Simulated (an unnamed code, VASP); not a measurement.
## One calculation of Na2H, two programs

```xyz
3
Lattice="3.3140 0.0000 0.0000 0.0000 3.3140 0.0000 0.0000 0.0000 6.1692" Properties=species:S:1:pos:R:3 pbc="T T T"
Na    0.0000    0.0000    0.2751
Na    1.6570    1.6570    3.2203
H     0.0000    0.0000    2.6738
```

Change from the starting cell: the structure that the rattled cell fell into.

Alike in both runs: task relaxation of cell and atoms; functional PBE; k mesh 14 × 14 × 8; occupations gaussian, width 0.1 eV; no spin polarisation.

|  | VASP | unnamed code |
| --- | --- | --- |
| version | VASP 6.6.1 | unnamed code |
| potentials or method | VASP PAW PBE potentials, release 64 (Na_pv, H) | scalar-relativistic, plane waves, PAW |
| plane-wave cutoff (eV) | 600 | 420 |
| valence electrons in the cell | 15 | 19 |

```tsv
	VASP	unnamed code	unnamed code less VASP
gap on the k mesh at the Fermi level, each at its own relaxed structure (eV)	none	none	-
relaxed volume (Å³/atom)	22.76	22.75	-0.015
relaxed length of the cell vector where the two differ most in proportion (Å)	3.309	3.308	-0.0010
```

A gap of «none» marks a metal or a gap that the smearing closes. VASP's potentials hold 15 valence electrons a cell and the unnamed code's 19, so a difference there can come from the potentials and not from the codes.

Run times:

|  | VASP | unnamed code |
| --- | --- | --- |
| wall time | not given | 85 s |
| run on | 1 core | 1 thread |
| processor | Intel Xeon 6975P-C (Granite Rapids) | Intel Xeon Platinum 8259CL (Skylake/Cascade Lake) |
| launch command | `mpirun -np 1 vasp_std > vasp.out` | `dft run input.yaml --threads 1 --pin off --max-ram 2048MiB --backend cpu --events-out ev --progress --plain --runs-dir out` |

Each run was timed once on a shared host, so it is rough. The unnamed code's time covers its whole relaxation, of 6 steps. The unnamed code was a development build.
